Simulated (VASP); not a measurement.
Runs of VASP 6.6.1 on TePb. The structure is that of space group Fm-3m (No. 225), or close to it. The cells are those of the table. 

```tsv
cell	gap on the mesh (eV)	pressure (GPa)
a = 4.600 Å, angles 60.0°, 2 atoms	(a)	1.2
a = 4.782 Å, angles 60.0°, 2 atoms	0.96	-2.8
a = 4.503 Å, angles 60.0°, 2 atoms	0.63	(b)
a = 4.693 Å, angles 60.0°, 2 atoms	0.88	-1.1
```

Alike in all rows: task single point; level PBE; potentials or basis VASP PAW PBE potentials, release 64 (Te, Pb_d); no spin polarisation; k mesh 8 × 8 × 8; cutoff (eV) 500; smearing gaussian 0.02 eV.

Task: Fill in the values left out.

Result: (a) 0.78; (b) 4.4.

Caveats: spin-orbit coupling is left out, which moves the levels of the heavy elements; the cell stands under pressure (at least some runs).

A k mesh can miss the band edges, and the runs leave out spin-orbit coupling on Pb, Te.

Time and hardware: 4 timed runs behind this (PBE single point; inputs of 2 atoms) took 12 to 27 s of wall time each, on one MPI rank of Intel Xeon 8481C. Launch command: `mpirun -np 1 vasp_std > vasp.out`. The hosts were shared, so the times are rough.
